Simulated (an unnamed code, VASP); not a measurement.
**One calculation of Pb, two programs**

```
CELL_PARAMETERS angstrom
-2.92283 2.92283 1.55902
2.92283 -2.92283 1.55902
2.92283 2.92283 -1.55902
ATOMIC_POSITIONS crystal
Pb 0.62500 0.87500 0.75000
Pb 0.37500 0.12500 0.25000
```

Change from the starting cell: volume scaled by 0.8, LAPW.

Alike in both runs: task single point; functional PBE; k mesh 14 × 14 × 14; occupations fermi-dirac, width 0.05 eV; no spin polarisation.

|  | VASP | unnamed code |
| --- | --- | --- |
| version | VASP 6.6.1 | unnamed code |
| potentials or method | VASP PAW PBE potentials, release 64 (Pb_d), cutoff 520 eV | all-electron LAPW, scalar-relativistic |

The unnamed code gave:

```
pressure (GPa)                                                : 14.2
traceless stress, the component that is largest in VASP (GPa) : 0.09
```

Task: Estimate VASP's values.

Result: Pressure (GPa): 14.1; traceless stress, the component that is largest in VASP (GPa): 0.09.

The unnamed code ran all-electron here, and VASP with PAW potentials.

Neither program's run includes spin-orbit coupling.

Cost of the runs:

|  | VASP | unnamed code |
| --- | --- | --- |
| wall time | not given | 104 s |
| run on | 1 core | 1 thread |
| processor | Intel Xeon 6975P-C (Granite Rapids) | Arm Neoverse V1 |
| launch command | `mpirun -np 1 vasp_std > vasp.out` | `dft run input.yaml --threads 1 --pin off --max-ram 2048MiB --backend cpu --events-out ev --progress --plain --runs-dir out` |

Each time is that of a single run on a shared host, so it is rough. A time includes anything else that the run computed. The unnamed code was a development build. These times show the scale of the cost.
